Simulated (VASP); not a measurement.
A run of VASP 6.6.1 is set up as follows.

File INCAR:

```
PREC = Accurate
ENCUT = 520
EDIFF = 1E-7
ISMEAR = -1
SIGMA = 0.05
LREAL = False
LASPH = True
NELM = 150
ALGO = Normal
ISIF = 2
LWAVE = False
LCHARG = False
ISPIN = 2
MAGMOM = 1.5 1.5 -1.5 -1.5 -1.5 0
LORBIT = 11
LMAXMIX = 4
GGA = PS
NBANDS = 41
```

File KPOINTS:

```
regular mesh
0
Gamma
  6 6 6
```

Contents of POSCAR:

```
YCo5
1.0
    4.9140005000      0.0000000000      0.0000000000
   -2.4570002500      4.2556492700      0.0000000000
    0.0000000000      0.0000000000      3.9820000000
Co Y
5 1
Direct
    0.3333333300      0.6666666700      0.0000000000
    0.6666666700      0.3333333300      0.0000000000
    0.5000000000      0.0000000000      0.5000000000
    0.5000000000      0.5000000000      0.5000000000
    0.0000000000      0.5000000000      0.5000000000
    0.0000000000      0.0000000000      0.0000000000
```

Potentials or basis: VASP PAW PBE potentials, release 64 (Co, Y_sv).

Launch:

```bash
$ cat potpaw_PBE.64/Co/POTCAR potpaw_PBE.64/Y_sv/POTCAR > POTCAR
$ mpirun -np 1 vasp_std > vasp.out
```

Problem. What does it give for the net moment?

Solution. 7.07 μB per cell.

Problem. Estimate the pressure.

Solution. -8.5 GPa.

Stress tensor (GPa, compression positive):
```
 -7.73   0.00   0.00
  0.00  -7.73   0.00
  0.00   0.00 -10.17
```

Caveat: the cell stands under tension; the PAW data sets were made with another functional, which shifts forces and pressure a little.

Timing: the PBEsol single point behind this (6 atoms in its input) took 3.9 min of wall time on one MPI rank of Intel Xeon 8481C. The host was shared with other jobs.
